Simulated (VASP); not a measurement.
# MgO (Fm-3m) in VASP: vibrations by perturbation theory with LDA

Aim: the vibrations by perturbation theory of MgO with LDA.

Everything below comes from runs of VASP 6.6.1. Logs are shortened: lines on timing, memory, paths and dates and some standing lists are left out, and cuts for length are marked.

### Step 1. The cell of the first run

Symmetry: Fm-3m, No. 225, cubic system. The conventional cell has a = 4.138 Å, b = 4.138 Å, c = 4.138 Å, α = 90.00°, β = 90.00°, γ = 90.00°. Mg (site symmetry m-3m) has 6 O at 2.07 Å within 2.7 Å. O (site symmetry m-3m) has 6 Mg at 2.07 Å within 2.7 Å.

### Step 2. Vibrations by perturbation theory, LDA (8.86 Å³/atom)

Input file INCAR:

```
SYSTEM = MgO
  PREC = Accurate
  ENCUT = 600
  EDIFF = 1E-8
  ISMEAR = 0
  SIGMA = 0.01
  LREAL = .False.
  LASPH = .True.
  NELM = 120
  ALGO = Normal
  ISIF = 2
  LWAVE = .False.
  LCHARG = .True.
  NBANDS = 11
  IBRION = 8
  NSW = 1
  GGA_COMPAT = .False.
```

Input file KPOINTS:

```
regular mesh
0
Gamma
  10 10 10
  0 0 0
```

Input file POSCAR:

```
MgO
1.0
    0.0000000000      2.0691418245      2.0691418245
    2.0691418245      0.0000000000      2.0691418245
    2.0691418245      2.0691418245      0.0000000000
Mg O
1 1
Direct
    0.0000000000      0.0000000000      0.0000000000
    0.5000000000      0.5000000000      0.5000000000
```

Potentials or basis: VASP PAW LDA potentials, release 64 (Mg, O).

Command:

```console
> cat potpaw_LDA.64/Mg/POTCAR potpaw_LDA.64/O/POTCAR > POTCAR
> mpirun -np 1 vasp_std > vasp.out
```

OUTCAR:

```text
SYSTEM = MgO
   PREC = Accurate
   ENCUT = 600
   EDIFF = 1E-8
   ISMEAR = 0
   LREAL = .False.
   LASPH = .True.
   NELM = 120
   ISIF = 2
   IBRION = 8
   NSW = 1

 ion  position               nearest neighbor table
   1  0.000  0.000  0.000-   2 2.07   2 2.07   2 2.07   2 2.07   2 2.07   2 2.07
   2  0.500  0.500  0.500-   1 2.07   1 2.07   1 2.07   1 2.07   1 2.07   1 2.07

  LATTYP: Found a face centered cubic cell.
 ALAT       =     4.1382836490

  Lattice vectors:

 A1 = (   0.0000000000,   2.0691418245,   2.0691418245)
 A2 = (   2.0691418245,   0.0000000000,   2.0691418245)
 A3 = (   2.0691418245,   2.0691418245,   0.0000000000)

Analysis of symmetry for initial positions (statically):
=====================================================================
 Subroutine PRICEL returns:
 Original cell was already a primitive cell.

 Routine SETGRP: Setting up the symmetry group for a
 face centered cubic supercell.

 Subroutine GETGRP returns: Found 48 space group operations
 (whereof 48 operations were pure point group operations)
 out of a pool of 48 trial point group operations.

The static configuration has the point symmetry O_h .

Analysis of symmetry for dynamics (positions and initial velocities):
=====================================================================
 Subroutine PRICEL returns:
 Original cell was already a primitive cell.

 Routine SETGRP: Setting up the symmetry group for a
 face centered cubic supercell.

 Subroutine GETGRP returns: Found 48 space group operations
 (whereof 48 operations were pure point group operations)
 out of a pool of 48 trial point group operations.

The dynamic configuration has the point symmetry O_h .

 Subroutine INISYM returns: Found 48 space group operations
 (whereof 48 operations are pure point group operations),
 and found     1 'primitive' translations

----------------------------------------------------------------------------------------

                                     Primitive cell

  volume of cell :      17.7174

  direct lattice vectors                    reciprocal lattice vectors
     0.000000000  2.069141824  2.069141824    -0.241646075  0.241646075  0.241646075
     2.069141824  0.000000000  2.069141824     0.241646075 -0.241646075  0.241646075
     2.069141824  2.069141824  0.000000000     0.241646075  0.241646075 -0.241646075

  length of vectors
     2.926208431  2.926208431  2.926208431     0.418543279  0.418543279  0.418543279

  position of ions in fractional coordinates (direct lattice)
     0.000000000  0.000000000  0.000000000
     0.500000000  0.500000000  0.500000000

  ion indices of the primitive-cell ions
   primitive index   ion index
                 1           1
                 2           2

----------------------------------------------------------------------------------------

 KPOINTS: regular mesh

Automatic generation of k-mesh.
 Grid dimensions read from file:
 generate k-points for:   10   10   10

 Generating k-lattice:

  Cartesian coordinates                     Fractional coordinates (reciprocal lattice)
    -0.024164607  0.024164607  0.024164607     0.100000000  0.000000000  0.000000000
     0.024164607 -0.024164607  0.024164607     0.000000000  0.100000000  0.000000000
     0.024164607  0.024164607 -0.024164607     0.000000000  0.000000000  0.100000000

  Length of vectors
     0.041854328  0.041854328  0.041854328

  Shift w.r.t. Gamma in fractional coordinates (k-lattice)
     0.000000000  0.000000000  0.000000000

 Subroutine IBZKPT returns following result:
 ===========================================

 Found     47 irreducible k-points:

 Following reciprocal coordinates:
            Coordinates               Weight
  0.000000  0.000000  0.000000      1.000000
  0.100000  0.000000  0.000000      8.000000
  0.200000  0.000000  0.000000      8.000000
  0.300000  0.000000  0.000000      8.000000
  0.400000  0.000000  0.000000      8.000000
  0.500000  0.000000  0.000000      4.000000
[... 16 lines left out ...]
  0.300000  0.300000  0.000000      6.000000
  0.400000  0.300000  0.000000     24.000000
 [... further k-points ...]
   k-points           NKPTS =     47   k-points in BZ     NKDIM =     47   number of bands    NBANDS=     11
   number of dos      NEDOS =    301   number of ions     NIONS =      2
   total plane-waves  NPLWV =  13824
   dimension x,y,z NGX =    24 NGY =   24 NGZ =   24
   dimension x,y,z NGXF=    48 NGYF=   48 NGZF=   48
   ions per type =               1   1
   NGX,Y,Z   is equivalent  to a cutoff of  13.64, 13.64, 13.64 a.u.
   NGXF,Y,Z  is equivalent  to a cutoff of  27.27, 27.27, 27.27 a.u.
 SYSTEM =  MgO
   PREC   = accura    normal or accurate (medium, high low for compatibility)
   ISTART =      0    job   : 0-new  1-cont  2-samecut
   ICHARG =      2    charge: 1-file 2-atom 10-const
   ISPIN  =      1    spin polarized calculation?
   LNONCOLLINEAR =      F non collinear calculations
   LSORBIT =      F    spin-orbit coupling
   LASPH  =      T    aspherical Exc in radial PAW
   ENCUT  =  600.0 eV  44.10 Ry    6.64 a.u.   5.84  5.84  5.84*2*pi/ulx,y,z
   NELM   =    120;   NELMIN=  2; NELMDL= -5     # of ELM steps
   EDIFF  = 0.1E-07   stopping-criterion for ELM
   LREAL  =      F    real-space projection
   EDIFFG = 0.1E-06   stopping-criterion for IOM
   NSW    =      1    number of steps for IOM
   IBRION =      8    ionic relax: 0-MD 1-quasi-New 2-CG
   NFREE  =      0    steps in history (QN), initial steepest desc. (CG)
   ISIF   =      2    stress and relaxation
   ISYM   =      2    0-nonsym 1-usesym 2-fastsym
   POTIM  = 0.5000    time-step for ionic-motion
   TEBEG  =    0.0;   TEEND  =   0.0 temperature during run
   PSTRESS=    0.0 pullay stress
   NELECT =       8.0000    total number of electrons
   NUPDOWN=      -1.0000    fix difference up-down
   EMIN   =  10.00;   EMAX   =-10.00  energy-range for DOS
   EFERMI =   0.00;   METHOD = LEGACY
   ISMEAR =     0;   SIGMA  =   0.01  broadening in eV -4-tet -1-fermi 0-gaus
   EFERMI_NEDOS =   21; number of points for ismear=-14 and -15
   IALGO  =     38    algorithm
   IMIX   =      4    mixing-type and parameters
     AMIX     =   0.40;   BMIX     =  1.00
     AMIX_MAG =   1.60;   BMIX_MAG =  1.00
  volume/ion in A,a.u.               =       8.86        59.78
  Fermi-wavevector in a.u.,A,eV,Ry     =   1.255947  2.373395 21.461861  1.577402
  Thomas-Fermi vector in A             =   2.389679
   LORBIT       =      0    0 simple, 1 ext, 2 COOP (PROOUT), +10 PAW based schemes
   GGA     = CA    functional components
   LHFCALC =     F    Hartree Fock is set to
   AEXX    =    0.0000 exact exchange contribution
   IVDW    =     0    specifies the selected vdW correction
   LEPSILON=     F    determine dielectric tensor
   LRPA    =     F    only Hartree local field effects (RPA)
 non-spin polarized calculation
 Gauss-broadening in eV      SIGMA  =   0.01
  energy-cutoff  :      600.00
  volume of cell :       17.72
 maximum number of plane-waves:       609
   NGX = 11   NGY = 11   NGZ = 11

--------------------------------------- Ionic step        1  -------------------------------------------

 number of electron       7.9999998 magnetization

 Free energy of the ion-electron system (eV)
  ---------------------------------------------------
  ext. energy  EPLUGINS =         0.00000000
  ---------------------------------------------------
  free energy    TOTEN  =       -13.44855902 eV

  energy without entropy =      -13.44855902  energy(sigma->0) =      -13.44855902

 E-fermi :   3.4162     XC(G=0): -11.8499

 val. band max:        3.2922940736   @ k =   0.0000   0.0000   0.0000
 cond. band min:       8.4849744064   @ k =   0.0000   0.0000   0.0000
 fundamental gap:      5.1926803328
 Fermi energy:         3.4162076635

 k-point     1 :       0.0000    0.0000    0.0000
  band No.  band energies     occupation
      1     -13.9955      2.00000
      2       3.2923      2.00000
      3       3.2923      2.00000
      4       3.2923      2.00000
      5       8.4850      0.00000
      6      19.1075      0.00000
      7      19.1075      0.00000
      8      19.1075      0.00000
      9      23.2731      0.00000
     10      24.9833      0.00000
     11      24.9833      0.00000
[... 309 lines left out ...]
 k-point    24 :       0.4000    0.3000    0.0000
  band No.  band energies     occupation
      1     -12.5676      2.00000
      2      -0.5137      2.00000
      3       1.8833      2.00000
      4       2.1220      2.00000
      5      13.0941      0.00000
      6      13.5322      0.00000
      7      17.1842      0.00000
      8      21.8514      0.00000
      9      22.0716      0.00000
     10      28.5165      0.00000
     11      31.0616      0.00000

 [... further k-points ...]

------------------------ aborting loop because EDIFF is reached ----------------------------------------

  FORCE on cell =-STRESS in cart. coord.  units (eV):
  Direction    XX          YY          ZZ          XY          YZ          ZX
  --------------------------------------------------------------------------------------
  -------------------------------------------------------------------------------------
  Total        0.0793325      0.0793325      0.0793325     -0.0000000      0.0000000      0.0000000
  in kB        7.1739919      7.1739919      7.1739919     -0.0000000      0.0000000      0.0000000
  external PRESSURE =       7.1739919 kB  Pullay stress =       0.0000000 kB

 VOLUME and BASIS-vectors are now :
 -----------------------------------------------------------------------------
  energy-cutoff  :      600.00
  volume of cell :       17.72
      direct lattice vectors                 reciprocal lattice vectors
     0.000000000  2.069141824  2.069141824    -0.241646075  0.241646075  0.241646075
     2.069141824  0.000000000  2.069141824     0.241646075 -0.241646075  0.241646075
     2.069141824  2.069141824  0.000000000     0.241646075  0.241646075 -0.241646075

 POSITION                                       TOTAL-FORCE (eV/Angst)
 -----------------------------------------------------------------------------------
      0.00000      0.00000      0.00000         0.000000      0.000000      0.000000
      2.06914      2.06914      2.06914        -0.000000     -0.000000      0.000000
 -----------------------------------------------------------------------------------
    total drift:                               -0.000000     -0.000000      0.000000

  FREE ENERGIE OF THE ION-ELECTRON SYSTEM (eV)
  ---------------------------------------------------
  free  energy   TOTEN  =       -13.4485590182 eV

  energy  without entropy=      -13.4485590182  energy(sigma->0) =      -13.44855902

[... ionic steps 2 to 3 ...]

--------------------------------------- Ionic step        4  -------------------------------------------

------------------------ aborting loop because EDIFF is reached ----------------------------------------

[... ionic steps 5 to 6 ...]

--------------------------------------- Ionic step        7  -------------------------------------------

 Free energy of the ion-electron system (eV)
  ---------------------------------------------------
  ---------------------------------------------------
  free energy    TOTEN  =        -0.35277543 eV

  energy without entropy =       -0.35277543

------------------------ aborting loop because EDIFF is reached ----------------------------------------

 INTERNAL STRAIN TENSOR  FOR ION    2  DIRECTION 1   (eV/Angst):
 -----------------------------------------------------------------------------
    -0.00516  0.00000  0.00000
    -0.00000  0.00723  0.00000
    -0.00000  0.00000  0.00723

 INTERNAL STRAIN TENSOR FOR ION    2 for displacements in x,y,z  (eV/Angst):
          X           Y           Z          XY          YZ          ZX
  --------------------------------------------------------------------------------
  x     0.00000     0.00000     0.00000     0.00000     0.00000     0.00000
  y     0.00000     0.00000     0.00000     0.00000     0.00000     0.00000
  z     0.00000     0.00000     0.00000     0.00000     0.00000     0.00000

 SECOND DERIVATIVES (NOT SYMMETRIZED)
 ------------------------------------
               1X          1Y          1Z          2X          2Y          2Z
  1X    -6.533096    0.000000    0.000000    6.533096    0.000000    0.000000
  1Y     0.000000   -6.533096    0.000000    0.000000    6.533096    0.000000
  1Z     0.000000    0.000000   -6.533096    0.000000    0.000000    6.533096
  2X     6.524798    0.000000    0.000000   -6.524798    0.000000    0.000000
  2Y     0.000000    6.524798    0.000000    0.000000   -6.524798    0.000000
  2Z     0.000000    0.000000    6.524798    0.000000    0.000000   -6.524798

 Eigenvectors and eigenvalues of the dynamical matrix
 ----------------------------------------------------

   1 f  =   12.859247 THz    80.797030 2PiTHz  428.938300 cm-1    53.181547 meV
             X         Y         Z           dx          dy          dz
      0.000000  0.000000  0.000000     0.000000    0.630299    0.000000
      2.069142  2.069142  2.069142     0.000000   -0.776352    0.000000
[... 21 lines left out ...]
   6 f/i=    0.003999 THz     0.025124 2PiTHz    0.133381 cm-1     0.016537 meV
             X         Y         Z           dx          dy          dz
      0.000000  0.000000  0.000000     0.000000    0.000000    0.776352
      2.069142  2.069142  2.069142     0.000000    0.000000    0.630299

--------------------------------------------------------------------------------------------------------

 ELASTIC MODULI CONTR FROM IONIC RELAXATION (kBar)
 Direction    XX          YY          ZZ          XY          YZ          ZX
 --------------------------------------------------------------------------------
 XX           0.0000      0.0000      0.0000      0.0000      0.0000      0.0000
 YY           0.0000      0.0000      0.0000      0.0000      0.0000      0.0000
 ZZ           0.0000      0.0000      0.0000      0.0000      0.0000      0.0000
 XY           0.0000      0.0000      0.0000      0.0000      0.0000      0.0000
 YZ           0.0000      0.0000      0.0000      0.0000      0.0000      0.0000
 ZX           0.0000      0.0000      0.0000      0.0000      0.0000      0.0000
 --------------------------------------------------------------------------------
```

Run time: 68 s. Hardware: 1 thread of Intel Xeon (Emerald Rapids), shared host; peak memory 0.19 GiB.

What came out:

| Quantity | Value |
| --- | --- |
| Highest phonon frequency at Γ, LO-TO splitting left out | 429 cm⁻¹ |

Phonon frequencies in cm⁻¹ (negative: imaginary):
```tsv
q point	frequencies
(0.000, 0.000, 0.000)	0 0 0 429 429 429
```
